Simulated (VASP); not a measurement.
Input of a VASP 6.6.1 run:

The input INCAR:

```
SYSTEM = HfH2
ALGO = Normal
EDIFF = 1E-6
ENCUT = 520
GGA = PE
ISIF = 2
ISMEAR = 0
LASPH = .TRUE.
LCHARG = .TRUE.
LELF = .TRUE.
LREAL = .FALSE.
LVHAR = .TRUE.
LWAVE = .FALSE.
NBANDS = 13
NELM = 80
PREC = Accurate
SIGMA = 0.1
```

KPOINTS

```
k-points
0
G
  6 6 6
  0 0 0
```

File POSCAR:

```
HfH2
1.0
    1.8050697600     -3.0786137800      0.0000000000
    1.8050697600      3.0786137800      0.0000000000
    0.0000000000      0.0000000000      2.9063219200
Hf H
1 2
Direct
    0.0000000000      0.0000000000      0.0000000000
    0.0000000000      0.5000000000      0.0000000000
    0.5000000000      0.0000000000      0.0000000000
```

Potentials or basis: VASP PAW PBE potentials, release 64 (Hf_pv, H).

The run is started by

```bash
$ cat potpaw_PBE.64/Hf_pv/POTCAR potpaw_PBE.64/H/POTCAR > POTCAR
$ mpirun -np 1 vasp_std > vasp.out
```

(1) Predict the pressure.

(2) Estimate the band gap on the k mesh.

## Answers

(1) 16.4 GPa.

(2) zero (band 6 reaches 2.94 eV, above the bottom of band 7 at 1.94 eV).

Caveat: the k points lie up to 0.36 Å⁻¹ apart; spin-orbit coupling is left out, which moves the levels of the heavy elements.

Time and hardware: the PBE single point behind this (3 atoms in its input) took 11 s on one MPI rank of Intel Xeon Platinum 8488C (Sapphire Rapids). The host was shared with other jobs, which can slow a run.
